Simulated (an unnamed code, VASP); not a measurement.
**Two plane-wave programs on BP**

```
B P
1.0
     0.00000    2.24538    2.24538
     2.24538    0.00000    2.24538
     2.24538    2.24538    0.00000
B P
1 1
Direct
  0.00000 0.00000 0.00000
  0.25000 0.25000 0.25000
```

Alike in both runs: functional LDA; k mesh 10 × 10 × 10; occupations gaussian, width 0.02 eV; no spin polarisation.

The unnamed code relaxed the structure, and its values are those at the end. VASP's run is a single point on that final structure, the one shown.

```csv
,VASP,unnamed code
version,VASP 6.6.1,unnamed code
potentials or method,"VASP PAW LDA potentials, release 64 (B, P), cutoff 500 eV","scalar-relativistic, plane waves, PAW"
valence electrons in the cell,8,8
```

```csv
,VASP,unnamed code,unnamed code less VASP
gap on the k mesh at the Fermi level (eV),1.15,1.15,-0.001
least direct gap on the mesh (eV),3.43,3.43,-0.003
pressure (GPa),-0.1,0.0,+0.12
```

LDA's correlation is that of Perdew and Zunger in VASP and of Perdew and Wang (1992) in the unnamed code.

Time and hardware:

|  | unnamed code | VASP |
| --- | --- | --- |
| wall time | 1.4 s | not given |
| run on | 4 threads | 1 core |
| processor | Intel Xeon 6975P-C (Granite Rapids) | AMD EPYC 7R13 |
| launch command | `dft run input.yaml --threads 4 --pin off --max-ram 10240MiB --backend cpu --events-out ev --progress --plain --runs-dir out` | `mpirun -np 1 vasp_std > vasp.out` |

Each time is that of a single run on a shared host, so it is rough. The unnamed code's time covers its whole relaxation, of 5 steps. The unnamed code was a development build.
